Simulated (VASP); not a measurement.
A run of VASP 6.6.1 is set up as follows.

INCAR

```
PREC = Accurate
ENCUT = 520
EDIFF = 1E-7
ISMEAR = 0
SIGMA = 0.1
LREAL = False
LASPH = True
NELM = 60
ALGO = Normal
ISIF = 2
LWAVE = False
LCHARG = False
GGA = PS
NBANDS = 22
```

The input KPOINTS:

```
Automatic mesh
0
Gamma
  12 12 8
```

POSCAR

```
HfC
1.0
    3.3588783815      0.0092931676      0.0267763571
   -1.6713910714      2.9175155045     -0.0423382478
    0.0416737391     -0.0520271400      5.2196228205
Hf C
2 2
Direct
    0.6397793415      0.3444208599      0.7844991369
    0.3602206585      0.6555791401      0.2155008631
    0.0000000000      0.0000000000      0.0000000000
    0.0000000000      0.0000000000      0.5000000000
```

Potentials or basis: VASP PAW PBE potentials, release 64 (Hf_pv, C).

Launch:

```console
$ cat potpaw_PBE.64/Hf_pv/POTCAR potpaw_PBE.64/C/POTCAR > POTCAR
$ mpirun -np 1 vasp_std > vasp.out
```

(1) Predict the pressure.

(2) Predict the largest force.

(3) What does it give for the band gap on the k mesh?

Answers

(1) -3.0 GPa.

(2) 6.207 eV/Å.

(3) zero (bands 14 and 15 overlap by 1.07 eV).

Caveat: the cell differs from its parent crystal (strained and its atoms moved); the PAW data sets were made with another functional, which shifts forces and pressure a little; spin-orbit coupling is left out, which moves the levels of the heavy elements.

The PBEsol single point behind this (4 atoms in its input) needed 8.1 min of wall time on one MPI rank of Intel Xeon Platinum 8488C (Sapphire Rapids). The host was shared with other jobs, which can slow a run.
